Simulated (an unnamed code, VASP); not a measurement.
## One calculation of C, two programs

```
CELL_PARAMETERS angstrom
0.00000 1.79518 1.79518
1.79518 0.00000 1.79518
1.79518 1.79518 0.00000
ATOMIC_POSITIONS crystal
C 0.75000 0.75000 0.75000
C 0.50000 0.50000 0.50000
```

Alike in both runs: task single point; functional PBEsol-based screened hybrid with a share of 0.25 of exact exchange and HFSCREEN = 0.207; k mesh 7 × 7 × 7; occupations fermi-dirac, width 0.05 eV; no spin polarisation.

```csv
,VASP,unnamed code
version,VASP 6.6.1,unnamed code
potentials or method,"VASP PAW PBE potentials, release 64 (C)",unnamed-code PAW
plane-wave cutoff (eV),520,420
valence electrons in the cell,8,8
```

```csv
,VASP,unnamed code,unnamed code less VASP
gap on the k mesh at the Fermi level (eV),5.28,5.29,+0.006
least direct gap on the mesh (eV),6.88,6.88,+0.004
pressure (GPa),-19.8,-20.8,-0.97
```

VASP's potentials were made for PBE, not for PBEsol-based screened hybrid.

The k mesh is coarse, so the values compare programs but aren't converged. Noted on the unnamed code's run: odd divisions of the mesh miss points on the zone boundary, where band edges often lie, so the gap on the mesh can be too wide.

Cost of the runs:

- unnamed code: 4 s of wall time on 2 threads of an Arm Neoverse V1, started by `dft run input.yaml --threads 2 --pin off --max-ram 5632MiB --backend cpu --events-out ev --progress --plain --runs-dir out`.

Each run was timed once on a shared host, so it is rough. A time includes anything else that the run computed. The unnamed code was a development build. These times show the scale of the cost.
